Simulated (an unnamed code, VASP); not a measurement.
# Two plane-wave programs on CsCl

```
Cs Cl
1.0
     0.00000    3.53497    3.53497
     3.53497    0.00000    3.53497
     3.53497    3.53497    0.00000
Cs Cl
1 1
Direct
  0.00000 0.00000 0.00000
  0.50000 0.50000 0.50000
```

Alike in both runs: functional PBE; k mesh 5 × 5 × 5; no spin polarisation.

The unnamed code relaxed the structure, and its values are those at the end. VASP's run is a single point on that final structure, the one shown.

```csv
,VASP,unnamed code
version,VASP 6.6.1,unnamed code
potentials or method,"VASP PAW PBE potentials, release 64 (Cs_sv, Cl), cutoff 500 eV",PAW plane waves
occupations,"fermi-dirac, width 0.1 eV",fermi-dirac
valence electrons in the cell,16,16
```

|  | VASP | unnamed code | unnamed code less VASP |
| --- | --- | --- | --- |
| gap on the k mesh at the Fermi level (eV) | 4.85 | 4.85 | +0.009 |
| pressure (GPa) | 0.0 | 0.0 | 0.00 |

Neither program's run includes spin-orbit coupling.

Time and hardware:

- unnamed code: 7.1 s of wall time on 1 thread of an Intel Xeon Platinum 8259CL (Skylake/Cascade Lake), started by `dft run input.yaml --threads 1 --pin off --max-ram 2560MiB --backend cpu --events-out ev --progress --plain --runs-dir out`.

Each run was timed once on a shared host, so it is rough. The unnamed code's time covers its whole relaxation, of 6 steps. The unnamed code was a development build.
